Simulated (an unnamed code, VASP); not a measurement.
**W in VASP and in the unnamed code**

```
W
1.0
    -0.29797    1.98648    2.20996
     1.68851    0.00000    1.91199
     1.98648    1.98648   -0.29797
W
1
Direct
  0.00000 0.00000 0.00000
```

Change from the starting cell: engineering shear strain xz -0.3000, normal strain along z +0.1125.

Alike in both runs: task single point; functional LDA; k mesh 20 × 20 × 20; occupations gaussian, width 0.15 eV; no spin polarisation.

|  | VASP | unnamed code |
| --- | --- | --- |
| version | VASP 6.6.1 | unnamed code |
| potentials or method | VASP PAW LDA potentials, release 64 (W_sv) | scalar-relativistic, plane waves, PAW |
| plane-wave cutoff (eV) | 520 | 420 |
| valence electrons in the cell | 14 | 14 |

|  | VASP | unnamed code | unnamed code less VASP |
| --- | --- | --- | --- |
| gap on the k mesh at the Fermi level (eV) | none | none | - |
| pressure (GPa) | -11.1 | -12.6 | -1.48 |
| traceless stress, the component that is largest in VASP (GPa) | 21.98 | 21.39 | -0.587 |

The unnamed code warns that its potentials were made for another functional, while VASP's fit it. LDA's correlation is that of Perdew and Zunger in VASP and of Perdew and Wang (1992) in the unnamed code. A gap of «none» marks a metal or a gap that the smearing closes.

Spin-orbit coupling is off throughout.

How long it took:

- unnamed code: 7.4 s of wall time on 1 thread of an AMD EPYC 9R45 (Zen 5), started by `dft run input.yaml --threads 1 --pin off --max-ram 2048MiB --backend cpu --events-out ev --progress --plain --runs-dir out`.

Each run was timed once on a shared host, so it is rough. A time includes anything else that the run computed. The unnamed code was a development build.
